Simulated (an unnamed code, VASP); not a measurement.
# Two plane-wave programs on Sn

```
Sn
1.0
     4.79732    0.00000    0.00000
    -2.39866    4.15460    0.00000
     0.00000    0.00000    5.44272
Sn
3
Direct
  0.22540 0.00000 0.33333
  0.00000 0.22540 0.66667
  0.77460 0.77460 0.00000
```

Alike in both runs: task relaxation of cell and atoms; functional PBE; k mesh 6 × 6 × 4; occupations gaussian, width 0.1 eV; no spin polarisation.

|  | VASP | unnamed code |
| --- | --- | --- |
| version | VASP 6.6.1 | unnamed code |
| potentials or method | VASP PAW PBE potentials, release 64 (Sn_d), cutoff 500 eV | scalar-relativistic, plane waves, PAW |
| valence electrons in the cell | 42 | 42 |

VASP gave:

| Property | Result |
| --- | --- |
| gap on the k mesh at the Fermi level, each at its own relaxed structure (eV) | none |
| relaxed volume (Å³/atom) | 29.41 |
| relaxed cell length with the largest relative difference (Å) | 5.389 |

Task: Which values does the unnamed code return?

Result: gap on the k mesh at the Fermi level, each at its own relaxed structure (eV): none; relaxed volume (Å³/atom): 29.41; relaxed cell length with the largest relative difference (Å): 5.372.

A gap of «none» marks a metal or a gap that the smearing closes.

Noted on VASP's run: the volume moved by over 15 %.
